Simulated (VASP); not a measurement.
NaH: single point with HSE06

Crystal: NaH.

```
Na H
1.0
     0.00000    2.59692    2.59692
     2.59692    0.00000    2.59692
     2.59692    2.59692    0.00000
Na H
1 1
Direct
  0.00000 0.00000 0.00000
  0.25000 0.25000 0.25000
```

```yaml
Program: VASP 6.6.1
Task: single point
Functional: HSE06
Potentials_or_basis: VASP PAW PBE potentials, release 64 (Na_pv, H)
Cutoff: 400 eV
k_mesh: 4 × 4 × 4
Occupations: gaussian, width 0.01 eV
Spin: no spin polarisation
Dipole_correction: no
Grid_for_exact_exchange_PRECFOCK: Normal
Further_INCAR_settings: ALGO = Normal; EDIFF = 1e-06; NBANDS = 11
Share_of_exact_exchange: 0.25
Screening_parameter: 0.2079 1/Å
```

```
Pressure               : -0.3 GPa
Band gap on the k mesh : 4.61 eV (least direct gap 5.37 eV)
```

Levels at points of the mesh, in eV from the valence-band top:
```
           k point  band 2  band 3  band 4  band 5  band 6  band 7
(0.00, 0.00, 0.00)  -24.26  -24.26   -3.07    9.53   14.72   14.72
(0.50, 0.00, 0.00)  -24.26  -24.26   -0.77    4.61   12.02   13.94
(0.50, 0.50, 0.00)  -24.27  -24.27   -0.09    6.10    8.59   11.00
```

Wall time 81 s on 1 thread of Intel Xeon 8259CL (shared host), peak memory 0.23 GiB.

Caveat: the k points lie up to 0.52 Å⁻¹ apart; the structure was generated, so it needn't be the stable form of NaH; the PAW data sets were made with another functional, which shifts forces and pressure a little. A k mesh can miss the band edges.
